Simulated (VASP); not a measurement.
# MgO in VASP: single point with PBE+D3(BJ)

Aim: the single point of MgO with PBE+D3(BJ).

Program: VASP 6.6.1. These are calculated values, not measurements. Logs are shortened: lines on timing, memory, paths and dates and some standing lists are left out, and cuts for length are marked.

### 1 The cell of the first run

The cell holds a slab with vacuum, 4 atoms: a = 3.295 Å, b = 3.295 Å, c = 17.500 Å, α = 90.00°, β = 90.00°, γ = 120.00°.

### 2 Single point, PBE+D3(BJ)

Contents of INCAR:

```
PREC     = Accurate       # precision mode
ENCUT    = 520            # plane-wave cutoff, eV
EDIFF    = 1E-6           # SCF threshold, eV
ISMEAR   = 0              # smearing method
SIGMA    = 0.05           # smearing width, eV
LREAL    = False          # projectors in reciprocal space
LASPH    = True           # aspherical terms in the spheres
NELM     = 120            # most SCF steps
ALGO     = Normal         # electronic algorithm
ISIF     = 2              # what is computed and relaxed
LWAVE    = False          # write WAVECAR
LCHARG   = False          # write CHGCAR
LDIPOL   = True         
IDIPOL   = 3            
DIPOL    = 0.5 0.5 0.383
GGA      = PE             # functional
IVDW     = 12             # dispersion correction
NBANDS   = 16             # bands
GGA_COMPAT= False        
NELMDL   = -8
```

Contents of KPOINTS:

```
Automatic mesh
0
Gamma
  9 9 1
```

Contents of POSCAR:

```
MgO
1.0
    3.2945170974      0.0000000000      0.0000000000
   -1.6472585487      2.8531354995      0.0000000000
    0.0000000000      0.0000000000     17.5000000000
Mg O
2 2
Direct
    0.3333333333      0.6666666667      0.2571428571
    0.3333333333      0.6666666667      0.5085714286
    0.6666666667      0.3333333333      0.2571428571
    0.6666666667      0.3333333333      0.5085714286
```

Potentials or basis: VASP PAW PBE potentials, release 64 (Mg, O).

The run is started by

```console
$ cat potpaw_PBE.64/Mg/POTCAR potpaw_PBE.64/O/POTCAR > POTCAR
$ mpirun -np 1 vasp_std > vasp.out
```

OUTCAR:

```text
PREC = Accurate
   ENCUT = 520
   EDIFF = 1E-6
   ISMEAR = 0
   LREAL = False
   LASPH = True
   NELM = 120
   ISIF = 2
   GGA = PE
   IVDW = 12
   NELMDL = -8
 IVDW          = 12

 ion  position               nearest neighbor table
   1  0.333  0.667  0.257-   3 1.90   3 1.90   3 1.90
   2  0.333  0.667  0.509-   4 1.90   4 1.90   4 1.90
   3  0.667  0.333  0.257-   1 1.90   1 1.90   1 1.90
   4  0.667  0.333  0.509-   2 1.90   2 1.90   2 1.90

  LATTYP: Found a hexagonal cell.
 ALAT       =     3.2945170974
 C/A-ratio  =     5.3118558753

  Lattice vectors:

 A1 = (   3.2945170974,   0.0000000000,   0.0000000000)
 A2 = (  -1.6472585487,   2.8531354995,   0.0000000000)
 A3 = (   0.0000000000,   0.0000000000,  17.5000000000)

Analysis of symmetry for initial positions (statically):
=====================================================================
 Subroutine PRICEL returns:
 Original cell was already a primitive cell.

 Routine SETGRP: Setting up the symmetry group for a
 hexagonal supercell.

 Subroutine GETGRP returns: Found 12 space group operations
 (whereof  6 operations were pure point group operations)
 out of a pool of 24 trial point group operations.

The static configuration has the point symmetry C_3v.
 The point group associated with its full space group is D_3h.

Analysis of symmetry for dynamics (positions and initial velocities):
=====================================================================
 Subroutine PRICEL returns:
 Original cell was already a primitive cell.

 Routine SETGRP: Setting up the symmetry group for a
 hexagonal supercell.

 Subroutine GETGRP returns: Found 12 space group operations
 (whereof  6 operations were pure point group operations)
 out of a pool of 24 trial point group operations.

The dynamic configuration has the point symmetry C_3v.
 The point group associated with its full space group is D_3h.

 Subroutine INISYM returns: Found 12 space group operations
 (whereof  6 operations are pure point group operations),
 and found     1 'primitive' translations

----------------------------------------------------------------------------------------

                                     Primitive cell

  volume of cell :     164.4948

  direct lattice vectors                    reciprocal lattice vectors
     3.294517097  0.000000000  0.000000000     0.303534621  0.175245795  0.000000000
    -1.647258549  2.853135500  0.000000000     0.000000000  0.350491591  0.000000000
     0.000000000  0.000000000 17.500000000     0.000000000  0.000000000  0.057142857

[... 85 lines left out ...]
   NELECT =      16.0000    total number of electrons
   NUPDOWN=      -1.0000    fix difference up-down
   EMIN   =  10.00;   EMAX   =-10.00  energy-range for DOS
   EFERMI =   0.00;   METHOD = LEGACY
   ISMEAR =     0;   SIGMA  =   0.05  broadening in eV -4-tet -1-fermi 0-gaus
   EFERMI_NEDOS =   21; number of points for ismear=-14 and -15
   IALGO  =     38    algorithm
   IMIX   =      4    mixing-type and parameters
     AMIX     =   0.40;   BMIX     =  1.00
     AMIX_MAG =   1.60;   BMIX_MAG =  1.00
  volume/ion in A,a.u.               =      41.12       277.52
  Fermi-wavevector in a.u.,A,eV,Ry     =   0.752889  1.422753  7.712345  0.566841
  Thomas-Fermi vector in A             =   1.850203
   LORBIT       =      0    0 simple, 1 ext, 2 COOP (PROOUT), +10 PAW based schemes
   GGA     = PE    functional components
   LHFCALC =     F    Hartree Fock is set to
   AEXX    =    0.0000 exact exchange contribution
   IVDW    =    12    specifies the selected vdW correction
   LEPSILON=     F    determine dielectric tensor
   LRPA    =     F    only Hartree local field effects (RPA)
 non-spin polarized calculation
 Gauss-broadening in eV      SIGMA  =   0.05
  energy-cutoff  :      520.00
  volume of cell :      164.49
 maximum number of plane-waves:      4470
 NGX is ok and might be reduce to    28
   NGX = 13   NGY = 13   NGZ = 65

 dipolmoment           0.000000      0.000000     -0.000000 electrons x Angstroem

 number of electron      15.9999997 magnetization

 dipolmoment           0.000000      0.000000      0.000001 electrons x Angstroem

 Free energy of the ion-electron system (eV)
  ---------------------------------------------------
  ext. energy  EPLUGINS =         0.00000000
  ---------------------------------------------------
  free energy    TOTEN  =       -21.95887131 eV

  energy without entropy =      -21.95887131  energy(sigma->0) =      -21.95887131

 E-fermi :  -3.3266     XC(G=0):  -3.8670

 val. band max:       -3.6002215639   @ k =   0.3333   0.3333   0.0000
 cond. band min:      -0.6466842628   @ k =   0.0000   0.0000   0.0000
 fundamental gap:      2.9535373011
 Fermi energy:        -3.3266170774

 k-point     1 :       0.0000    0.0000    0.0000
  band No.  band energies     occupation
      1     -19.0121      2.00000
      2     -19.0039      2.00000
      3      -4.7972      2.00000
      4      -4.4463      2.00000
      5      -3.9900      2.00000
      6      -3.9900      2.00000
[... 205 lines left out ...]
      3      -5.3581      2.00000
      4      -5.3258      2.00000
      5      -5.2715      2.00000
      6      -5.2332      2.00000
[... 8 lines left out ...]
     15       6.5813      0.00000
     16       7.2066      0.00000

------------------------ aborting loop because EDIFF is reached ----------------------------------------

 vacuum level on the upper side and lower side of the slab       (xc-potential included)        -0.020        -0.020

 Edisp (eV)   -0.40327

 E8    (eV) :    -0.1617

  FORCE on cell =-STRESS in cart. coord.  units (eV):
  Direction    XX          YY          ZZ          XY          YZ          ZX
  --------------------------------------------------------------------------------------
  -------------------------------------------------------------------------------------
  Total      -0.19410    -0.19410    -0.22836     0.00000    -0.00000     0.00000
  in kB      -1.89053    -1.89053    -2.22423     0.00000    -0.00000     0.00000
  external pressure =       -2.00 kB  Pullay stress =        0.00 kB

 VOLUME and BASIS-vectors are now :
 -----------------------------------------------------------------------------
  energy-cutoff  :      520.00
  volume of cell :      164.49
      direct lattice vectors                 reciprocal lattice vectors
     3.294517097  0.000000000  0.000000000     0.303534621  0.175245795  0.000000000
    -1.647258549  2.853135500  0.000000000     0.000000000  0.350491591  0.000000000
     0.000000000  0.000000000 17.500000000     0.000000000  0.000000000  0.057142857

 POSITION                                       TOTAL-FORCE (eV/Angst)
 -----------------------------------------------------------------------------------
     -0.00000      1.90209      4.50000        -0.000000     -0.000000      0.042662
     -0.00000      1.90209      8.90000        -0.000000     -0.000000     -0.042662
      1.64726      0.95105      4.50000        -0.000000      0.000000     -0.002640
      1.64726      0.95105      8.90000         0.000000      0.000000      0.002640
 -----------------------------------------------------------------------------------
    total drift:                               -0.000000      0.000000     -0.000013

  FREE ENERGIE OF THE ION-ELECTRON SYSTEM (eV)
  ---------------------------------------------------
  free  energy   TOTEN  =       -22.3621419356 eV

  energy  without entropy=      -22.3621419356  energy(sigma->0) =      -22.36214194

 vacuum level on the upper side and lower side of the slab         1.866         1.866
```

stdout:

```text
POSCAR found type information on POSCAR MgO
 POSCAR found :  2 types and       4 ions
 scaLAPACK will be used
 LDA part: xc-table for (Slater+PW92), standard interpolation
 POSCAR, INCAR and KPOINTS ok, starting setup
 FFT: planning ... GRIDC
 FFT: planning ... GRID_SOFT
 FFT: planning ... GRID
 WAVECAR not read
 entering main loop
```

Wall time 62 s (1 thread of AMD EPYC 7R43 (Zen 3), shared host); peak memory 0.28 GiB.

Results:

| Item | Value |
| --- | --- |
| Free energy | -22.3621 eV |
| Largest force | 0.043 eV/Å |
| Band gap on the k mesh | 2.95 eV, indirect (least direct gap 3.34 eV) |
| Dispersion energy per atom | -0.101 eV |

Forces on the atoms (eV/Å):
```
Mg   0.000  0.000  0.043
Mg   0.000  0.000 -0.043
O    0.000  0.000 -0.003
O    0.000  0.000  0.003
```
